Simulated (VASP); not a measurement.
# Al (Fm-3m) in VASP: a series of runs

The runs below take Al through electric field gradients, with PBEsol, r2SCAN.

All numbers are computed with VASP 6.6.1; they aren't measurements. Logs are shortened: lines on timing, memory, paths and dates and some standing lists are left out, and cuts for length are marked.

## 1. The cell of the first run

It takes space group Fm-3m (No. 225, cubic). Conventional cell: a = 4.040 Å, b = 4.040 Å, c = 4.040 Å, α = 90.00°, β = 90.00°, γ = 90.00°. Within 3.8 Å of Al (site symmetry m-3m) lie 12 Al at 2.86 Å.

## 2. Electric field gradients, PBEsol

File INCAR:

```
SYSTEM = Al
PREC     = Accurate       ! precision mode
ENCUT    = 520            ! plane-wave cutoff, eV
EDIFF    = 1E-8           ! SCF threshold, eV
ISMEAR   = -1             ! smearing method
SIGMA    = 0.05           ! smearing width, eV
LREAL    = .FALSE.        ! projectors in reciprocal space
LASPH    = .TRUE.         ! aspherical terms in the spheres
NELM     = 100            ! most SCF steps
ALGO     = Normal         ! electronic algorithm
ISIF     = 2              ! what is computed and relaxed
LWAVE    = .FALSE.        ! write WAVECAR
LCHARG   = .FALSE.        ! write CHGCAR
GGA      = PS             ! functional
LEFG     = .TRUE.       
NBANDS   = 8              ! bands
```

File KPOINTS:

```
Automatic mesh
0
G
  17 17 17
  0 0 0
```

File POSCAR:

```
Al
1.0
    0.0000000000      2.0200343478      2.0200343478
    2.0200343478      0.0000000000      2.0200343478
    2.0200343478      2.0200343478      0.0000000000
Al
1
Direct
    0.0000000000      0.0000000000      0.0000000000
```

Potentials or basis: VASP PAW PBE potentials, release 64 (Al).

Command:

```sh
> cat potpaw_PBE.64/Al/POTCAR > POTCAR
> mpirun -np 1 vasp_std > vasp.out
```

OUTCAR:

```text
SYSTEM = Al
   PREC = Accurate
   ENCUT = 520
   EDIFF = 1E-8
   ISMEAR = -1
   LREAL = .FALSE.
   LASPH = .TRUE.
   NELM = 100
   ISIF = 2
   GGA = PS

 ion  position               nearest neighbor table
   1  0.000  0.000  0.000-

  LATTYP: Found a face centered cubic cell.
 ALAT       =     4.0400686956

  Lattice vectors:

 A1 = (   0.0000000000,   2.0200343478,   2.0200343478)
 A2 = (   2.0200343478,   0.0000000000,   2.0200343478)
 A3 = (   2.0200343478,   2.0200343478,   0.0000000000)

Analysis of symmetry for initial positions (statically):
=====================================================================
 Subroutine PRICEL returns:
 Original cell was already a primitive cell.

 Routine SETGRP: Setting up the symmetry group for a
 face centered cubic supercell.

 Subroutine GETGRP returns: Found 48 space group operations
 (whereof 48 operations were pure point group operations)
 out of a pool of 48 trial point group operations.

The static configuration has the point symmetry O_h .

Analysis of symmetry for dynamics (positions and initial velocities):
=====================================================================
 Subroutine PRICEL returns:
 Original cell was already a primitive cell.

 Routine SETGRP: Setting up the symmetry group for a
 face centered cubic supercell.

 Subroutine GETGRP returns: Found 48 space group operations
 (whereof 48 operations were pure point group operations)
 out of a pool of 48 trial point group operations.

The dynamic configuration has the point symmetry O_h .

 Subroutine INISYM returns: Found 48 space group operations
 (whereof 48 operations are pure point group operations),
 and found     1 'primitive' translations

----------------------------------------------------------------------------------------

                                     Primitive cell

  volume of cell :      16.4857

  direct lattice vectors                    reciprocal lattice vectors
     0.000000000  2.020034348  2.020034348    -0.247520544  0.247520544  0.247520544
     2.020034348  0.000000000  2.020034348     0.247520544 -0.247520544  0.247520544
     2.020034348  2.020034348  0.000000000     0.247520544  0.247520544 -0.247520544

  length of vectors
     2.856759971  2.856759971  2.856759971     0.428718158  0.428718158  0.428718158

[... 110 lines left out ...]
  energy-cutoff  :      520.00
  volume of cell :       16.49
 maximum number of plane-waves:       459
 NGX is ok and might be reduce to    24
   NGX = 11   NGY = 11   NGZ = 11

 number of electron       3.0000000 magnetization

 Free energy of the ion-electron system (eV)
  ---------------------------------------------------
  ext. energy  EPLUGINS =         0.00000000
  ---------------------------------------------------
  free energy    TOTEN  =        -4.09474340 eV

  energy without entropy =       -4.09101788  energy(sigma->0) =       -4.09288064

 E-fermi :   7.9587     XC(G=0): -10.2599

 val. band max:        7.9291778972   @ k =  -0.3529   0.3529   0.0000
 cond. band min:       7.9619103976   @ k =  -0.3529   0.4706   0.1765
 fundamental gap:      0.0327325005
 Fermi energy:         7.9586560325

 k-point     1 :       0.0000    0.0000    0.0000
  band No.  band energies     occupation
      1      -3.1768      2.00000
      2      20.5591      0.00000
      3      20.5591      0.00000
      4      20.5591      0.00000
      5      22.0568      0.00000
      6      22.0568      0.00000
      7      22.0568      0.00000
      8      24.4498      0.00000
[... 243 lines left out ...]
 k-point    24 :      -0.1176    0.0588    0.0000
  band No.  band energies     occupation
      1      -2.5819      2.00000
      2      15.7871      0.00000
      3      17.8184      0.00000
      4      20.6828      0.00000
      5      22.7846      0.00000
      6      23.1720      0.00000
      7      24.3230      0.00000
      8      24.5228      0.00000

 [... further k-points ...]
[... 5 lines left out ...]
  --------------------------------------------------------------------------------------
  -------------------------------------------------------------------------------------
  Total       -0.1493888     -0.1493888     -0.1493888      0.0000000     -0.0000000      0.0000000
  in kB      -14.5185232    -14.5185232    -14.5185232      0.0000000     -0.0000000      0.0000000
  external PRESSURE =     -14.5185232 kB  Pullay stress =       0.0000000 kB

 VOLUME and BASIS-vectors are now :
 -----------------------------------------------------------------------------
  energy-cutoff  :      520.00
  volume of cell :       16.49
      direct lattice vectors                 reciprocal lattice vectors
     0.000000000  2.020034348  2.020034348    -0.247520544  0.247520544  0.247520544
     2.020034348  0.000000000  2.020034348     0.247520544 -0.247520544  0.247520544
     2.020034348  2.020034348  0.000000000     0.247520544  0.247520544 -0.247520544

 POSITION                                       TOTAL-FORCE (eV/Angst)
 -----------------------------------------------------------------------------------
      0.00000      0.00000      0.00000         0.000000      0.000000     -0.000000
 -----------------------------------------------------------------------------------
    total drift:                                0.000000     -0.000000     -0.000000

  FREE ENERGIE OF THE ION-ELECTRON SYSTEM (eV)
  ---------------------------------------------------
  free  energy   TOTEN  =        -4.0947433955 eV

  energy  without entropy=       -4.0910178786  energy(sigma->0) =       -4.09288064

 Electric field gradients (V/A^2)
---------------------------------------------------------------------
 ion       V_xx      V_yy      V_zz      V_xy      V_xz      V_yz
---------------------------------------------------------------------
   1       0.000    -0.000    -0.000     0.000     0.000     0.000
---------------------------------------------------------------------

 Electric field gradients after diagonalization (V/A^2)
 (convention: |V_zz| > |V_xx| > |V_yy|)
----------------------------------------------------------------------
 ion       V_xx      V_yy      V_zz     asymmetry (V_yy - V_xx)/ V_zz
----------------------------------------------------------------------
   1      -0.000    -0.000     0.000       0.000
----------------------------------------------------------------------

           NMR quadrupolar parameters

 Cq : quadrupolar parameter    Cq=e*Q*V_zz/h
 eta: asymmetry parameters     (V_yy - V_xx)/ V_zz
 Q  : nuclear electric quadrupole moment in mb (millibarn)
----------------------------------------------------------------------
 ion       Cq(MHz)       eta       Q (mb)
----------------------------------------------------------------------
   1       0.000       0.000       1.000
----------------------------------------------------------------------
```

OSZICAR:

```text
N       E                     dE             d eps       ncg     rms          rms(c)
DAV:   1    -0.262500882512E+01   -0.26250E+01   -0.83509E+02  2648   0.202E+02
DAV:   2    -0.411555087065E+01   -0.14905E+01   -0.14481E+01  3656   0.190E+01
DAV:   3    -0.412319015253E+01   -0.76393E-02   -0.76375E-02  3360   0.155E+00
DAV:   4    -0.412320830550E+01   -0.18153E-04   -0.18153E-04  4200   0.673E-02
DAV:   5    -0.412320835879E+01   -0.53293E-07   -0.53831E-07  3400   0.207E-03    0.140E+00
DAV:   6    -0.410623487001E+01    0.16973E-01   -0.22055E-03  3608   0.196E-01    0.794E-01
DAV:   7    -0.409475945958E+01    0.11475E-01   -0.60405E-03  3416   0.313E-01    0.167E-01
DAV:   8    -0.409474440596E+01    0.15054E-04   -0.20239E-05  3896   0.308E-02    0.826E-03
DAV:   9    -0.409474365990E+01    0.74607E-06   -0.36851E-07  3696   0.271E-03    0.827E-04
DAV:  10    -0.409474339528E+01    0.26461E-06   -0.41754E-09  3928   0.393E-04    0.275E-04
DAV:  11    -0.409474339548E+01   -0.19929E-09   -0.37302E-11  2472   0.388E-05
   1 F= -.40947434E+01 E0= -.40928806E+01  d E =-.372552E-02
```

stdout:

```text
POSCAR found type information on POSCAR Al
 POSCAR found :  1 types and       1 ions
 scaLAPACK will be used
 -----------------------------------------------------------------------------
|                                                                             |
|                                                                             |
|     You enforced a specific xc type in the INCAR file but a different       |
|     I HOPE YOU KNOW WHAT YOU ARE DOING!                                     |
|                                                                             |
 -----------------------------------------------------------------------------

 LDA part: xc-table for (Slater+PW92), standard interpolation
 POSCAR, INCAR and KPOINTS ok, starting setup
 FFT: planning ... GRIDC
 FFT: planning ... GRID_SOFT
 FFT: planning ... GRID
 WAVECAR not read
 entering main loop
ion   1
```

Run time: 7 s. Hardware: 1 thread of Intel Xeon 6975P-C (Granite Rapids), shared host; peak memory 0.14 GiB.

What came out:

- Free energy: -4.0947 eV
- Pressure: -1.5 GPa

Levels at points of the mesh, in eV from the Fermi level:
| k point | band 1 | band 2 | band 3 | band 4 | band 5 |
| --- | --- | --- | --- | --- | --- |
| (0.00, 0.00, 0.00) | -11.14 | 12.60 | 12.60 | 12.60 | 14.10 |

Caveat: without QUAD_EFG the Cq values of the log hold for a quadrupole moment of 1 mb, not for the nuclei; the PAW data sets were made with another functional, which shifts forces and pressure a little.

## 3. Electric field gradients, r2SCAN

POSCAR is that of step 2.

File INCAR.step1:

```
SYSTEM = Al
PREC     = Accurate       ! precision mode
ENCUT    = 520            ! plane-wave cutoff, eV
ISMEAR   = -1             ! smearing method
SIGMA    = 0.05           ! smearing width, eV
LREAL    = .False.        ! projectors in reciprocal space
LASPH    = .True.         ! aspherical terms in the spheres
NELM     = 100            ! most SCF steps
NBANDS   = 8              ! bands
GGA      = PE             ! functional
ALGO     = Normal         ! electronic algorithm
EDIFF    = 1E-4           ! SCF threshold, eV
LWAVE    = .True.         ! write WAVECAR
LCHARG   = .False.        ! write CHGCAR
```

File INCAR.step2:

```
SYSTEM = Al
PREC     = Accurate       ! precision mode
ENCUT    = 520            ! plane-wave cutoff, eV
EDIFF    = 1E-8           ! SCF threshold, eV
ISMEAR   = -1             ! smearing method
SIGMA    = 0.05           ! smearing width, eV
LREAL    = .False.        ! projectors in reciprocal space
LASPH    = .True.         ! aspherical terms in the spheres
NELM     = 100            ! most SCF steps
ALGO     = Normal         ! electronic algorithm
ISIF     = 2              ! what is computed and relaxed
LWAVE    = .False.        ! write WAVECAR
LCHARG   = .False.        ! write CHGCAR
METAGGA  = R2SCAN         ! meta-GGA
LMIXTAU  = .True.       
LEFG     = .True.       
NBANDS   = 8              ! bands
ISTART   = 1
```

File KPOINTS:

```
Automatic mesh
0
Gamma
  17 17 17
  0 0 0
```

Potentials or basis: VASP PAW PBE potentials, release 64 (Al).

Command:

```sh
> cat potpaw_PBE.64/Al/POTCAR > POTCAR
> cp INCAR.step1 INCAR
> mpirun -np 1 vasp_std > vasp.out
> cp INCAR.step2 INCAR
> mpirun -np 1 vasp_std > vasp.out
```

OUTCAR:

```text
SYSTEM = Al
   PREC = Accurate
   ENCUT = 520
   EDIFF = 1E-8
   ISMEAR = -1
   LREAL = .False.
   LASPH = .True.
   NELM = 100
   ISIF = 2
   METAGGA = R2SCAN
   ISTART = 1

 ion  position               nearest neighbor table
   1  0.000  0.000  0.000-

  LATTYP: Found a face centered cubic cell.
 ALAT       =     4.0400686956

  Lattice vectors:

 A1 = (   0.0000000000,   2.0200343478,   2.0200343478)
 A2 = (   2.0200343478,   0.0000000000,   2.0200343478)
 A3 = (   2.0200343478,   2.0200343478,   0.0000000000)

Analysis of symmetry for initial positions (statically):
=====================================================================
 Subroutine PRICEL returns:
 Original cell was already a primitive cell.

 Routine SETGRP: Setting up the symmetry group for a
 face centered cubic supercell.

 Subroutine GETGRP returns: Found 48 space group operations
 (whereof 48 operations were pure point group operations)
 out of a pool of 48 trial point group operations.

The static configuration has the point symmetry O_h .

Analysis of symmetry for dynamics (positions and initial velocities):
=====================================================================
 Subroutine PRICEL returns:
 Original cell was already a primitive cell.

 Routine SETGRP: Setting up the symmetry group for a
 face centered cubic supercell.

 Subroutine GETGRP returns: Found 48 space group operations
 (whereof 48 operations were pure point group operations)
 out of a pool of 48 trial point group operations.

The dynamic configuration has the point symmetry O_h .

 Subroutine INISYM returns: Found 48 space group operations
 (whereof 48 operations are pure point group operations),
 and found     1 'primitive' translations

[... 146 lines left out ...]

 k-point     1 :       0.0000    0.0000    0.0000
  band No.  band energies     occupation
      1      -3.8180      2.00000
      2      21.3530      0.00000
      3      21.3530      0.00000
      4      21.3530      0.00000
      5      23.2577      0.00000
      6      23.2577      0.00000
      7      23.2577      0.00000
      8      25.3950      0.00000
[... 243 lines left out ...]
 k-point    24 :      -0.1176    0.0588    0.0000
  band No.  band energies     occupation
      1      -3.1853      2.00000
      2      16.3462      0.00000
      3      18.5583      0.00000
      4      21.5409      0.00000
      5      24.0182      0.00000
      6      24.2916      0.00000
      7      25.3808      0.00000
      8      25.7847      0.00000

 [... further k-points ...]
[... 5 lines left out ...]
  --------------------------------------------------------------------------------------
  -------------------------------------------------------------------------------------
  Total       -0.3365314     -0.3365314     -0.3365314     -0.0000000      0.0000000     -0.0000000
  in kB      -32.7061848    -32.7061848    -32.7061848     -0.0000000      0.0000000     -0.0000000
  external PRESSURE =     -32.7061848 kB  Pullay stress =       0.0000000 kB

 VOLUME and BASIS-vectors are now :
 -----------------------------------------------------------------------------
  energy-cutoff  :      520.00
  volume of cell :       16.49
      direct lattice vectors                 reciprocal lattice vectors
     0.000000000  2.020034348  2.020034348    -0.247520544  0.247520544  0.247520544
     2.020034348  0.000000000  2.020034348     0.247520544 -0.247520544  0.247520544
     2.020034348  2.020034348  0.000000000     0.247520544  0.247520544 -0.247520544

 POSITION                                       TOTAL-FORCE (eV/Angst)
 -----------------------------------------------------------------------------------
      0.00000      0.00000      0.00000         0.000000      0.000000     -0.000000
 -----------------------------------------------------------------------------------
    total drift:                               -0.000000     -0.000000      0.000000

  FREE ENERGIE OF THE ION-ELECTRON SYSTEM (eV)
  ---------------------------------------------------
  free  energy   TOTEN  =        -6.7355250764 eV

  energy  without entropy=       -6.7322266325  energy(sigma->0) =       -6.73387585

 Electric field gradients (V/A^2)
---------------------------------------------------------------------
 ion       V_xx      V_yy      V_zz      V_xy      V_xz      V_yz
---------------------------------------------------------------------
   1       0.000     0.000    -0.000     0.000     0.000     0.000
---------------------------------------------------------------------

 Electric field gradients after diagonalization (V/A^2)
 (convention: |V_zz| > |V_xx| > |V_yy|)
----------------------------------------------------------------------
 ion       V_xx      V_yy      V_zz     asymmetry (V_yy - V_xx)/ V_zz
----------------------------------------------------------------------
   1      -0.000    -0.000     0.000       0.000
----------------------------------------------------------------------

           NMR quadrupolar parameters

 Cq : quadrupolar parameter    Cq=e*Q*V_zz/h
 eta: asymmetry parameters     (V_yy - V_xx)/ V_zz
 Q  : nuclear electric quadrupole moment in mb (millibarn)
----------------------------------------------------------------------
 ion       Cq(MHz)       eta       Q (mb)
----------------------------------------------------------------------
   1       0.000       0.000       1.000
----------------------------------------------------------------------
```

OUTCAR.step1:

```text
SYSTEM = Al
   PREC = Accurate
   ENCUT = 520
   ISMEAR = -1
   LREAL = .False.
   LASPH = .True.
[... 481 lines left out ...]
 -----------------------------------------------------------------------------------
      0.00000      0.00000      0.00000         0.000000      0.000000      0.000000
 -----------------------------------------------------------------------------------
    total drift:                                0.000000     -0.000000     -0.000000

  FREE ENERGIE OF THE ION-ELECTRON SYSTEM (eV)
  ---------------------------------------------------
  free  energy   TOTEN  =        -3.7499006243 eV

  energy  without entropy=       -3.7461820876  energy(sigma->0) =       -3.74804136
```

Run time: 32 s. Hardware: 1 thread of Intel Xeon 6975P-C (Granite Rapids), shared host; peak memory 0.15 GiB.

Results:

| Property | Result |
| --- | --- |
| Free energy | -6.7355 eV |
| Pressure | -3.3 GPa |

Caveat: without QUAD_EFG the Cq values of the log hold for a quadrupole moment of 1 mb, not for the nuclei; the PAW data sets were made with another functional, which shifts forces and pressure a little.
